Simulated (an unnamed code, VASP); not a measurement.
InAs in VASP and in the unnamed code

```
CELL_PARAMETERS angstrom
0.00000 2.80109 2.80109
2.80109 0.00000 2.80109
2.80109 2.80109 0.00000
ATOMIC_POSITIONS crystal
In 0.50000 0.50000 0.50000
As 0.00000 0.00000 0.00000
```

Alike in both runs: functional LDA; k mesh 12 × 12 × 12; occupations gaussian, width 0.1 eV; no spin polarisation.

The unnamed code relaxed the structure, and its values are those at the end. VASP's run is a single point on that final structure, the one shown.

|  | VASP | unnamed code |
| --- | --- | --- |
| version | VASP 6.6.1 | unnamed code |
| potentials or method | VASP PAW LDA potentials, release 64 (In_d, As), cutoff 500 eV | scalar-relativistic, plane waves, PAW |
| valence electrons in the cell | 18 | 28 |

VASP gave:

| Property | Result |
| --- | --- |
| gap on the k mesh at the Fermi level (eV) | none |
| pressure (GPa) | 0.3 |

Question: What did the unnamed code give for the same quantities?

Answer: gap on the k mesh at the Fermi level (eV): none; pressure (GPa): 0.0.

LDA's correlation is that of Perdew and Zunger in VASP and of Perdew and Wang (1992) in the unnamed code. A gap of «none» marks a metal or a gap that the smearing closes. VASP's potentials hold 18 valence electrons a cell and the unnamed code's 28, so a difference there can come from the potentials and not from the codes.

Run times:

- unnamed code: 33 s of wall time on 1 thread of an Arm Neoverse N1, started by `dft run input.yaml --threads 1 --pin off --max-ram 2048MiB --backend cpu --events-out ev --progress --plain --runs-dir out`.

Each run was timed once on a host shared with other jobs, which can slow it. The unnamed code's time covers its whole relaxation, of 5 steps. The unnamed code was a development build.
